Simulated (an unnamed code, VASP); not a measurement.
**LaAlH6 in VASP and in the unnamed code**

The input INCAR:

```
SYSTEM = LaAlH6
PREC = Accurate ; ENCUT = 500
EDIFF = 1E-7 ; ISMEAR = 0
SIGMA = 0.02 ; LREAL = .False.
LASPH = .True. ; NELM = 200
ALGO = Normal ; ISIF = 3
LWAVE = .False. ; LCHARG = .False.
GGA = PS ; IBRION = 2
NSW = 100 ; EDIFFG = -0.005
GGA_COMPAT = .False. ; NELMIN = 4
LMAXMIX = 6
```

The input KPOINTS:

```
Automatic mesh
0
Gamma
  6 6 6
  0 0 0
```

The input POSCAR:

```
LaAlH6
1.0
    3.2688251400      1.8872570700      2.1040979900
   -3.2688251400      1.8872570700      2.1040979900
    0.0000000000     -3.7745141500      2.1040979900
Al H La
1 6 1
Direct
    0.0000000000      0.0000000000      0.0000000000
    0.9399501200      0.2918228700      0.2918228700
    0.2918228700      0.9399501200      0.2918228700
    0.2918228700      0.2918228700      0.9399501200
    0.0600498800      0.7081771300      0.7081771300
    0.7081771300      0.0600498800      0.7081771300
    0.7081771300      0.7081771300      0.0600498800
    0.5000000000      0.5000000000      0.5000000000
```

Input for the unnamed code:

```yaml
crystal:
  lattice:
    - [3.26882514, 1.88725707, 2.10409799]
    - [-3.26882514, 1.88725707, 2.10409799]
    - [0.0, -3.77451415, 2.10409799]
  atoms:
    - { symbol: Al, position: [0.0, 0.0, 0.0] }
    - { symbol: H, position: [0.93995012, 0.29182287, 0.29182287] }
    - { symbol: H, position: [0.29182287, 0.93995012, 0.29182287] }
    - { symbol: H, position: [0.29182287, 0.29182287, 0.93995012] }
    - { symbol: H, position: [0.06004988, 0.70817713, 0.70817713] }
    - { symbol: H, position: [0.70817713, 0.06004988, 0.70817713] }
    - { symbol: H, position: [0.70817713, 0.70817713, 0.06004988] }
    - { symbol: La, position: [0.5, 0.5, 0.5] }
basis:
  ecutwfc: 420
kpoints:
  mp_grid: { grid: [6, 6, 6] }
hamiltonian:
  xc: pbesol
scf:
  occupations: { method: gaussian, width: 0.02 }
output:
  forces: true
  stress: true
  eigenvalues: true
  write_density: true
  write_potential: true
  elf: true
  volumetric_format: npy
relax:
  adjacent_minimum: "off"
  f_tol: 0.005
  max_steps: 80
  cell: { stress_tol: 0.05 }
```

Alike in both runs: task relaxation of cell and atoms; functional PBEsol; k mesh 6 × 6 × 6; occupations gaussian, width 0.02 eV; no spin polarisation.

|  | VASP | unnamed code |
| --- | --- | --- |
| version | VASP 6.6.1 | unnamed code |
| potentials or method | VASP PAW PBE potentials, release 64 (Al, H, La) | scalar-relativistic, plane waves, PAW |
| plane-wave cutoff (eV) | 500 | 420 |
| valence electrons in the cell | 20 | 20 |

VASP gave:

| Property | Result |
| --- | --- |
| gap on the k mesh at the Fermi level, each at its own relaxed structure (eV) | 2.35 |
| relaxed volume (Å³/atom) | 9.33 |
| relaxed length of the cell vector where the two differ most in proportion (Å) | 4.258 |

Q: Which values does the unnamed code return?

A: gap on the k mesh at the Fermi level, each at its own relaxed structure (eV): 2.35; relaxed volume (Å³/atom): 9.36; relaxed length of the cell vector where the two differ most in proportion (Å): 4.263.

VASP's potentials were made for PBE, not for PBEsol.

Neither program's run includes spin-orbit coupling.

Cost of the runs:

|  | VASP | unnamed code |
| --- | --- | --- |
| wall time | not given | 3.6 s |
| run on | 1 core | 8 threads |
| processor | Intel Xeon 8481C | Arm Neoverse V2 |
| launch command | `mpirun -np 1 vasp_std > vasp.out` | `dft run input.yaml --threads 8 --pin off --max-ram 14336MiB --backend cpu --events-out ev --progress --plain --runs-dir out` |

Each time is that of a single run on a host shared with other jobs, which can slow it. The unnamed code's time covers its whole relaxation, of 7 steps. The unnamed code was a development build.
